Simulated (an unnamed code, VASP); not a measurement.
## Two plane-wave programs on InGaN2

```
In Ga N
1.0
     3.32001    0.00000    0.00000
    -1.66001    2.87522    0.00000
     0.00000    0.00000    5.45420
In Ga N
1 1 2
Direct
  0.00000 0.00000 0.99663
  0.66667 0.33333 0.49589
  0.66667 0.33333 0.14656
  0.00000 0.00000 0.60253
```

Alike in both runs: functional LDA; k mesh 12 × 12 × 8; no spin polarisation.

The unnamed code relaxed the structure, and its values are those at the end. VASP's run is a single point on that final structure, the one shown.

|  | VASP | unnamed code |
| --- | --- | --- |
| version | VASP 6.6.1 | unnamed code |
| potentials or method | VASP PAW LDA potentials, release 64 (In_d, Ga_d, N) | scalar-relativistic, plane waves, PAW |
| plane-wave cutoff (eV) | 600 | 420 |
| occupations | gaussian, width 0.01 eV | fixed |
| valence electrons in the cell | 36 | 36 |

```csv
,VASP,unnamed code,unnamed code less VASP
gap on the k mesh at the Fermi level (eV),0.46,0.46,0.000
least direct gap on the mesh (eV),0.46,0.46,0.000
pressure (GPa),0.6,0.0,-0.58
rms of the force components (eV/Å),0.011,0.000,-0.0112
```

LDA's correlation is that of Perdew and Zunger in VASP and of Perdew and Wang (1992) in the unnamed code.

How long it took:

- unnamed code: 15 s of wall time on 1 thread of an AMD EPYC 9R45 (Zen 5), started by `dft run input.yaml --threads 1 --pin off --max-ram 3072MiB --backend cpu --events-out ev --progress --plain --runs-dir out`.

Each run was timed once on a shared host, so it is rough. The unnamed code's time covers its whole relaxation, of 4 steps. The unnamed code was a development build.
